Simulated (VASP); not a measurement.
# BeS: single point with PBE

BeS:

```
Be S
1.0
     0.08985    2.42679    2.42679
     2.42679    0.08985    2.42679
     2.42679    2.42679    0.08985
Be S
1 1
Direct
  0.00212 0.00212 0.00212
  0.24788 0.24788 0.24788
```

This cell differs from its parent crystal: epitaxial 111 strain -4.0%.

| Item | Value |
| --- | --- |
| Program | VASP 6.6.1 |
| Task | single point |
| Functional | PBE |
| Potentials or basis | VASP PAW PBE potentials, release 64 (Be, S) |
| Cutoff | 520 eV |
| k mesh | 6 × 6 × 6 |
| Occupations | gaussian, width 0.01 eV |
| Spin | no spin polarisation |
| Dipole correction | no |
| Further INCAR settings | ALGO = Normal; EDIFF = 1e-07; NBANDS = 11 |

```
Pressure               : 7.7 GPa
Largest force          : 0.016 eV/Å
Band gap on the k mesh : 2.75 eV, indirect (least direct gap 4.72 eV)
```

Forces on the atoms (eV/Å):
```
Be   0.009  0.009  0.009
S   -0.009 -0.009 -0.009
```

Stress tensor (GPa, compression positive):
```
 7.71 -3.56 -3.56
-3.56  7.71 -3.56
-3.56 -3.56  7.71
```

Levels at points of the mesh, in eV from the valence-band top:
```
           k point  band 1  band 2  band 3  band 4  band 5  band 6  band 7  band 8
(0.00, 0.00, 0.00)  -14.26   -0.52    0.00    0.00    4.72    5.73    5.73    6.44
(0.50, 0.00, 0.00)  -12.40   -6.32   -1.50   -1.27    5.29    6.13    6.46   11.14
(0.50, 0.50, 0.00)  -11.88   -5.50   -3.25   -2.75    2.75    4.73   12.84   13.00
(0.50, 0.50, 0.50)  -12.73   -6.40   -0.96   -0.96    5.98    6.67    6.67   11.48
```

Run time: 10 s on 1 thread of Intel Xeon 6975P-C (shared host), peak memory 0.15 GiB.

Caveat: the cell differs from its parent crystal (epitaxial 111 strain -4.0%). A k mesh can miss the band edges.
